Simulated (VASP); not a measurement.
# Pb (P6_3/mmc) in VASP: further runs

Runs on Pb. Level: PBEsol. Tasks: relaxation of cell and atoms.

Everything below comes from runs of VASP 6.6.1. Logs are shortened: lines on timing, memory, paths and dates and some standing lists are left out, and cuts for length are marked.

## 1. The cell of the first run

It takes space group P6_3/mmc (No. 194, hexagonal). The conventional cell has a = 3.500 Å, b = 3.500 Å, c = 5.715 Å, α = 90.00°, β = 90.00°, γ = 120.00°. Within 4.6 Å of Pb (site symmetry -6m2) lie 12 Pb at 3.50 Å.

This isn't the form of Pb at room conditions, which is fcc.

## 2. Relaxation of cell and atoms, PBEsol, target pressure 10 GPa, at which the enthalpy is minimised

The input, INCAR:

```
PREC = Accurate
ENCUT = 500
EDIFF = 1E-7
ISMEAR = 1
SIGMA = 0.1
LREAL = False
LASPH = True
NELM = 120
ALGO = Normal
ISIF = 3
LWAVE = False
LCHARG = False
GGA = PS
IBRION = 2
NSW = 50
EDIFFG = -0.03
PSTRESS = 100.0
GGA_COMPAT = False
NELMIN = 4
```

The input, KPOINTS:

```
regular mesh
0
Gamma
  7 7 4
```

The input, POSCAR:

```
Pb
1.0
    3.5000000000      0.0000000000      0.0000000000
   -1.7500000000      3.0310889132      0.0000000000
    0.0000000000      0.0000000000      5.7155000000
Pb
2
Direct
    0.3333333333      0.6666666667      0.2500000000
    0.6666666667      0.3333333333      0.7500000000
```

Potentials or basis: VASP PAW PBE potentials, release 64 (Pb_d).

The run is started by

```
cat potpaw_PBE.64/Pb_d/POTCAR > POTCAR
mpirun -np 1 vasp_std > vasp.out
```

OUTCAR:

```text
PREC = Accurate
   ENCUT = 500
   EDIFF = 1E-7
   ISMEAR = 1
   LREAL = False
   LASPH = True
   NELM = 120
   ISIF = 3
   GGA = PS
   IBRION = 2
   NSW = 50
   EDIFFG = -0.03
   PSTRESS = 100.0
   NELMIN = 4

 ion  position               nearest neighbor table
   1  0.333  0.667  0.250-   2 3.50   2 3.50   2 3.50   2 3.50   2 3.50   2 3.50
   2  0.667  0.333  0.750-   1 3.50   1 3.50   1 3.50   1 3.50   1 3.50   1 3.50

  LATTYP: Found a hexagonal cell.
 ALAT       =     3.5000000000
 C/A-ratio  =     1.6330000000

  Lattice vectors:

 A1 = (   3.5000000000,   0.0000000000,   0.0000000000)
 A2 = (  -1.7500000000,   3.0310889132,   0.0000000000)
 A3 = (   0.0000000000,   0.0000000000,   5.7155000000)

Analysis of symmetry for initial positions (statically):
=====================================================================
 Subroutine PRICEL returns:
 Original cell was already a primitive cell.

 Routine SETGRP: Setting up the symmetry group for a
 hexagonal supercell.

 Subroutine GETGRP returns: Found 24 space group operations
 (whereof 12 operations were pure point group operations)
 out of a pool of 24 trial point group operations.

The static configuration has the point symmetry D_3d.
 The point group associated with its full space group is D_6h.

Analysis of symmetry for dynamics (positions and initial velocities):
=====================================================================
 Subroutine PRICEL returns:
 Original cell was already a primitive cell.

 Routine SETGRP: Setting up the symmetry group for a
 hexagonal supercell.

 Subroutine GETGRP returns: Found 24 space group operations
 (whereof 12 operations were pure point group operations)
 out of a pool of 24 trial point group operations.

The dynamic configuration has the point symmetry D_3d.
 The point group associated with its full space group is D_6h.

 Subroutine INISYM returns: Found 24 space group operations
 (whereof 12 operations are pure point group operations),
 and found     1 'primitive' translations

----------------------------------------------------------------------------------------

                                     Primitive cell

  volume of cell :      60.6347

  direct lattice vectors                    reciprocal lattice vectors
     3.500000000  0.000000000  0.000000000     0.285714286  0.164957220  0.000000000
    -1.750000000  3.031088913  0.000000000     0.000000000  0.329914440  0.000000000
     0.000000000  0.000000000  5.715500000     0.000000000  0.000000000  0.174962820

  length of vectors
     3.500000000  3.500000000  5.715500000     0.329914440  0.329914440  0.174962820

  position of ions in fractional coordinates (direct lattice)
     0.333333333  0.666666667  0.250000000
     0.666666667  0.333333333  0.750000000

  ion indices of the primitive-cell ions
   primitive index   ion index
                 1           1
                 2           2

----------------------------------------------------------------------------------------

 KPOINTS: regular mesh

Automatic generation of k-mesh.
 Grid dimensions read from file:
 generate k-points for:    7    7    4

 Generating k-lattice:

  Cartesian coordinates                     Fractional coordinates (reciprocal lattice)
     0.040816327  0.023565317  0.000000000     0.142857143  0.000000000  0.000000000
     0.000000000  0.047130634  0.000000000     0.000000000  0.142857143  0.000000000
     0.000000000  0.000000000  0.043740705     0.000000000  0.000000000  0.250000000

  Length of vectors
     0.047130634  0.047130634  0.043740705

  Shift w.r.t. Gamma in fractional coordinates (k-lattice)
     0.000000000  0.000000000  0.000000000

 Subroutine IBZKPT returns following result:
 ===========================================

 Found     24 irreducible k-points:

 Following reciprocal coordinates:
            Coordinates               Weight
  0.000000  0.000000  0.000000      1.000000
  0.142857  0.000000  0.000000      6.000000
  0.285714  0.000000  0.000000      6.000000
  0.428571  0.000000  0.000000      6.000000
  0.142857  0.142857  0.000000      6.000000
  0.285714  0.142857  0.000000     12.000000
[... 16 lines left out ...]
  0.428571  0.142857  0.500000      6.000000
  0.285714  0.285714  0.500000      6.000000
   k-points           NKPTS =     24   k-points in BZ     NKDIM =     24   number of bands    NBANDS=     18
   number of dos      NEDOS =    301   number of ions     NIONS =      2
   total plane-waves  NPLWV =  32928
   dimension x,y,z NGX =    28 NGY =   28 NGZ =   42
   dimension x,y,z NGXF=    56 NGYF=   56 NGZF=   84
   ions per type =               2
   NGX,Y,Z   is equivalent  to a cutoff of  13.30, 13.30, 12.22 a.u.
   NGXF,Y,Z  is equivalent  to a cutoff of  26.60, 26.60, 24.43 a.u.
 SYSTEM =  unknown system
   PREC   = accura    normal or accurate (medium, high low for compatibility)
   ISTART =      0    job   : 0-new  1-cont  2-samecut
   ICHARG =      2    charge: 1-file 2-atom 10-const
   ISPIN  =      1    spin polarized calculation?
   LNONCOLLINEAR =      F non collinear calculations
   LSORBIT =      F    spin-orbit coupling
   LASPH  =      T    aspherical Exc in radial PAW
   ENCUT  =  500.0 eV  36.75 Ry    6.06 a.u.   6.38  6.38 10.42*2*pi/ulx,y,z
   NELM   =    120;   NELMIN=  4; NELMDL= -5     # of ELM steps
   EDIFF  = 0.1E-06   stopping-criterion for ELM
   LREAL  =      F    real-space projection
   EDIFFG = -.3E-01   stopping-criterion for IOM
   NSW    =     50    number of steps for IOM
   IBRION =      2    ionic relax: 0-MD 1-quasi-New 2-CG
   NFREE  =      1    steps in history (QN), initial steepest desc. (CG)
   ISIF   =      3    stress and relaxation
   ISYM   =      2    0-nonsym 1-usesym 2-fastsym
   POTIM  = 0.5000    time-step for ionic-motion
   TEBEG  =    0.0;   TEEND  =   0.0 temperature during run
   PSTRESS=  100.0 pullay stress
   NELECT =      28.0000    total number of electrons
   NUPDOWN=      -1.0000    fix difference up-down
   EMIN   =  10.00;   EMAX   =-10.00  energy-range for DOS
   EFERMI =   0.00;   METHOD = LEGACY
   ISMEAR =     1;   SIGMA  =   0.10  broadening in eV -4-tet -1-fermi 0-gaus
   EFERMI_NEDOS =   21; number of points for ismear=-14 and -15
   IALGO  =     38    algorithm
   IMIX   =      4    mixing-type and parameters
     AMIX     =   0.40;   BMIX     =  1.00
     AMIX_MAG =   1.60;   BMIX_MAG =  1.00
  volume/ion in A,a.u.               =      30.32       204.59
  Fermi-wavevector in a.u.,A,eV,Ry     =   1.265379  2.391219 21.785421  1.601183
  Thomas-Fermi vector in A             =   2.398635
   LORBIT       =      0    0 simple, 1 ext, 2 COOP (PROOUT), +10 PAW based schemes
   GGA     = PS    functional components
   LHFCALC =     F    Hartree Fock is set to
   AEXX    =    0.0000 exact exchange contribution
   IVDW    =     0    specifies the selected vdW correction
   LEPSILON=     F    determine dielectric tensor
   LRPA    =     F    only Hartree local field effects (RPA)
 conjugate gradient relaxation of ions
 non-spin polarized calculation
 Methfessel and Paxton  Order N= 1 SIGMA  =   0.10
  energy-cutoff  :      500.00
  volume of cell :       60.63
 maximum number of plane-waves:      1554
 NGX is ok and might be reduce to    28

--------------------------------------- Ionic step        1  -------------------------------------------

 number of electron      27.9999994 magnetization

 Free energy of the ion-electron system (eV)
  ---------------------------------------------------
  ext. energy  EPLUGINS =         0.00000000
  ---------------------------------------------------
  free energy    TOTEN  =        -7.96016862 eV

  energy without entropy =       -7.96156266  energy(sigma->0) =       -7.96063330

------------------------ aborting loop because EDIFF is reached ----------------------------------------

  FORCE on cell =-STRESS in cart. coord.  units (eV):
  Direction    XX          YY          ZZ          XY          YZ          ZX
  --------------------------------------------------------------------------------------
  -------------------------------------------------------------------------------------
  Total       -0.0503970     -0.0503970     -0.9837466      0.0000000      0.0000000      0.0000000
  in kB       -1.3316622     -1.3316622    -25.9939860      0.0000000      0.0000000      0.0000000
  external PRESSURE =    -109.5524368 kB  Pullay stress =     100.0000000 kB
[... 23 lines left out ...]
  enthalpy is  TOTEN    =        -4.1756524310 eV   P V=        3.7845161866

--------------------------------------- Ionic step        2  -------------------------------------------

 number of electron      28.0000002 magnetization

 E-fermi :  11.2037     XC(G=0): -11.9609

 val. band max:       11.1514147704   @ k =   0.2857   0.0000   0.2500
 cond. band min:      11.4805486023   @ k =   0.4286   0.1429   0.0000
 fundamental gap:      0.3291338318
 Fermi energy:        11.2036809592

 k-point     1 :       0.0000    0.0000    0.0000
  band No.  band energies     occupation
      1      -6.4094      2.00000
      2      -6.1650      2.00000
      3      -6.1401      2.00000
      4      -6.1401      2.00000
      5      -6.0741      2.00000
      6      -6.0741      2.00000
[... 10 lines left out ...]
     17      21.0155      0.00000
     18      21.0155      0.00000
[... 548 lines left out ...]
  FREE ENERGIE OF THE ION-ELECTRON SYSTEM (eV)
  ---------------------------------------------------
  free  energy   TOTEN  =        -7.7676274914 eV

  energy  without entropy=       -7.7684267767  energy(sigma->0) =       -7.76789392

  enthalpy is  TOTEN    =        -4.5415194204 eV   P V=        3.2261080711

[... ionic steps 4 to 7 ...]

--------------------------------------- Ionic step        8  -------------------------------------------

 number of electron      28.0000003 magnetization

------------------------ aborting loop because EDIFF is reached ----------------------------------------

  FORCE on cell =-STRESS in cart. coord.  units (eV):
  Direction    XX          YY          ZZ          XY          YZ          ZX
  --------------------------------------------------------------------------------------
  -------------------------------------------------------------------------------------
  Total        3.2961716      3.2961716      3.2999209      0.0000000     -0.0000000      0.0000000
  in kB      102.8481532    102.8481532    102.9651405      0.0000000     -0.0000000      0.0000000
  external PRESSURE =       2.8871490 kB  Pullay stress =     100.0000000 kB
[... 61 lines left out ...]
  enthalpy is  TOTEN    =        -4.5454947623 eV   P V=        3.2248956681

--------------------------------------- Ionic step       10  -------------------------------------------

 number of electron      28.0000003 magnetization

 Free energy of the ion-electron system (eV)
  ---------------------------------------------------
  ext. energy  EPLUGINS =         0.00000000
  ---------------------------------------------------
  free energy    TOTEN  =        -7.76025097 eV

  energy without entropy =       -7.76064075  energy(sigma->0) =       -7.76038089

 E-fermi :   9.0945     XC(G=0): -11.1541

 val. band max:        9.0416374170   @ k =   0.2857   0.0000   0.2500
 cond. band min:       9.3354460974   @ k =   0.4286   0.1429   0.0000
 fundamental gap:      0.2938086804
 Fermi energy:         9.0944728278

 k-point     1 :       0.0000    0.0000    0.0000
  band No.  band energies     occupation
      1      -8.1812      2.00000
      2      -8.0607      2.00000
      3      -8.0488      2.00000
      4      -8.0488      2.00000
      5      -8.0078      2.00000
      6      -8.0078      2.00000
[... 10 lines left out ...]
     17      17.4676      0.00000
     18      18.1950      0.00000
[... 510 lines left out ...]
  FREE ENERGIE OF THE ION-ELECTRON SYSTEM (eV)
  ---------------------------------------------------
  free  energy   TOTEN  =        -7.7602509650 eV

  energy  without entropy=       -7.7606407523  energy(sigma->0) =       -7.76038089

  enthalpy is  TOTEN    =        -4.5456507908 eV   P V=        3.2146001742

 reached required accuracy - stopping structural energy minimisation
```

Wall time 2.4 min (1 thread of Intel Xeon 8481C, shared host); peak memory 0.2 GiB.

What came out:

| Property | Result |
| --- | --- |
| Free energy | -7.7603 eV |
| Relaxed volume | 25.75 Å³/atom |
| Relaxed cell | a = 3.348 Å, b = 3.348 Å, c = 5.306 Å, α = 90.00°, β = 90.00°, γ = 120.00° |
| Space group after relaxing (to 0.1 Å) | P6_3/mmc (No. 194) |
| Energy change on relaxing (the run minimises the enthalpy) | +100.0 meV/atom |
| Ionic steps | 10 |
| Pressure after relaxing | 10.0 GPa |
| Band gap on the k mesh | zero (bands 14 and 15 overlap by 7.28 eV) |

Step by step:
```tsv
step	energy change (eV)	largest force (eV/Å)	pressure (GPa)	volume (Å³)
1	0.0000	0.0000	-0.96	60.63
2	1.0592	0.0000	30.21	44.19
3	0.1925	0.0000	9.68	51.69
4	0.2042	0.0000	10.04	51.50
5	0.2151	0.0000	10.36	51.32
6	0.2100	0.0000	10.29	51.35
7	0.2097	0.0000	10.29	51.35
8	0.2098	0.0000	10.29	51.35
9	0.1898	0.0000	9.70	51.67
10	0.1999	0.0000	10.00	51.50
```

Final structure:
```cif
data_structure
_symmetry_space_group_name_H-M 'P 1'
_symmetry_Int_Tables_number 1
_cell_length_a 3.3478
_cell_length_b 3.3478
_cell_length_c 5.3064
_cell_angle_alpha 90.000
_cell_angle_beta 90.000
_cell_angle_gamma 120.000
_cell_volume 51.50
loop_
_atom_site_label
_atom_site_type_symbol
_atom_site_fract_x
_atom_site_fract_y
_atom_site_fract_z
_atom_site_occupancy
Pb1 Pb 0.33333 0.66667 0.25000 1
Pb2 Pb 0.66667 0.33333 0.75000 1
```

Caveat: the cell is relaxed towards a set pressure, so the run minimises the enthalpy, not the energy; the volume moved by over 15 % at a fixed basis, so the end points are rough; the PAW data sets were made with another functional, which shifts forces and pressure a little; spin-orbit coupling is left out, which moves the levels of the heavy elements.

## 3. Relaxation of cell and atoms, PBEsol

The input, INCAR:

```
SYSTEM = Pb
  PREC = Accurate
  ENCUT = 500
  EDIFF = 1E-7
  ISMEAR = 1
  SIGMA = 0.1
  LREAL = .False.
  LASPH = .True.
  NELM = 120
  ALGO = Normal
  ISIF = 3
  LWAVE = .False.
  LCHARG = .False.
  GGA = PS
  IBRION = 2
  NSW = 50
  EDIFFG = -0.03
  GGA_COMPAT = .False.
  NELMIN = 4
```

The input, KPOINTS:

```
Automatic mesh
0
Gamma
  7 7 4
  0 0 0
```

POSCAR is that of step 2.

Potentials or basis: VASP PAW PBE potentials, release 64 (Pb_d).

The run is started by

```
cat potpaw_PBE.64/Pb_d/POTCAR > POTCAR
mpirun -np 1 vasp_std > vasp.out
```

Run time: 70 s. Hardware: 1 thread of Intel Xeon 8481C, shared host; peak memory 0.19 GiB.

It converged, with:

```yaml
Free_energy: -7.9736 eV
Relaxed_volume: 29.70 Å³/atom
Relaxed_cell: a = 3.510 Å, b = 3.510 Å, c = 5.566 Å, α = 90.00°, β = 90.00°, γ = 120.00°
Space_group_after_relaxing_to_0.1_Å: P6_3/mmc (No. 194)
Energy_gained_by_relaxing: 6.7 meV/atom
Ionic_steps: 4
Pressure_after_relaxing: 0.0 GPa
Band_gap_on_the_k_mesh: zero (bands 14 and 15 overlap by 6.33 eV)
```

Stress tensor (GPa, compression positive):
```
 0.00  0.00  0.00
 0.00  0.00  0.00
 0.00  0.00 -0.08
```

The path:
```tsv
step	energy change (eV)	largest force (eV/Å)	pressure (GPa)	volume (Å³)
1	0.0000	0.0000	-0.96	60.63
2	-0.0126	0.0000	0.27	59.05
3	-0.0126	0.0000	0.29	59.02
4	-0.0134	0.0000	-0.02	59.39
```

Final structure:
```yaml
crystal:
  lattice:
    - [3.51006, 0.00000, 0.00000]
    - [-1.75503, 3.03980, 0.00000]
    - [0.00000, 0.00000, 5.56637]
  atoms:
    - { symbol: Pb, position: [0.33333, 0.66667, 0.25000] }
    - { symbol: Pb, position: [0.66667, 0.33333, 0.75000] }
```

Levels at points of the mesh, in eV from the Fermi level:
```
           k point  band 10  band 11  band 12  band 13  band 14  band 15  band 16  band 17  band 18
(0.00, 0.00, 0.00)   -16.80   -11.99    -7.97    -4.32     5.26     5.26     7.18     7.18     8.17
(0.00, 0.00, 0.50)   -16.87   -10.70   -10.70     1.05     1.05     6.18     6.18     6.18     6.18
```

Caveat: the PAW data sets were made with another functional, which shifts forces and pressure a little; spin-orbit coupling is left out, which moves the levels of the heavy elements.

The gap in the log of VASP goes by the Fermi energy; the results here count the filled bands.